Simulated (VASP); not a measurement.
# TiSi2: single point with r2SCAN

TiSi2:

```
Ti Si
1.0
     0.00000    4.15229    4.28095
     2.40818    0.00000    4.28095
     2.40818    4.15229    0.00000
Ti Si
2 4
Direct
  0.75000 0.75000 0.75000
  0.50000 0.50000 0.50000
  0.08749 0.41251 0.08749
  0.41251 0.08749 0.41251
  0.16251 0.83749 0.16251
  0.83749 0.16251 0.83749
```

```yaml
Program: VASP 6.6.1
Task: single point
Functional: r2SCAN
Potentials_or_basis: VASP PAW PBE potentials, release 64 (Ti_sv, Si)
Cutoff: 520 eV
k_mesh: 10 × 10 × 10
Occupations: gaussian, width 0.1 eV
Spin: no spin polarisation
Dipole_correction: no
Further_INCAR_settings: ALGO = Normal; EDIFF = 1e-06; NBANDS = 29
```

```
Pressure               : -2.7 GPa
Largest force          : 0.009 eV/Å
Band gap on the k mesh : zero (bands 20 and 21 overlap by 1.96 eV)
```

Forces on the atoms (eV/Å):
```
Ti   0.000  0.000  0.000
Ti   0.000  0.000  0.000
Si   0.000  0.009  0.000
Si   0.000 -0.009  0.000
Si   0.000 -0.009  0.000
Si   0.000  0.009  0.000
```

Stress tensor (GPa, compression positive):
```
-2.68  0.00  0.00
 0.00 -2.69  0.00
 0.00  0.00 -2.78
```

Levels at points of the mesh, in eV from the Fermi level:
```csv
k point,band 16,band 17,band 18,band 19,band 20,band 21,band 22,band 23,band 24,band 25
"(0.00, 0.00, 0.00)",-2.74,-2.39,-2.34,-2.02,-1.56,-0.97,2.21,3.28,3.50,3.54
"(0.50, 0.00, 0.00)",-2.72,-2.02,-1.10,-0.01,0.17,1.00,1.45,1.74,2.33,2.73
"(0.50, 0.50, 0.00)",-3.12,-1.78,-1.78,-1.04,-1.04,0.83,0.83,3.34,3.34,3.53
"(0.50, 0.00, 0.50)",-2.61,-2.48,-2.48,-0.92,-0.92,1.35,1.35,3.47,3.47,3.49
"(0.00, 0.50, 0.50)",-1.33,-1.16,-1.16,-0.72,-0.72,0.91,0.91,2.40,2.40,3.25
```

Wall time 24 min on 1 thread of Intel(R) Xeon(R) Platinum 8488C (Sapphire Rapids) (shared host), peak memory 0.51 GiB.

Caveat: the PAW data sets were made with another functional, which shifts forces and pressure a little.
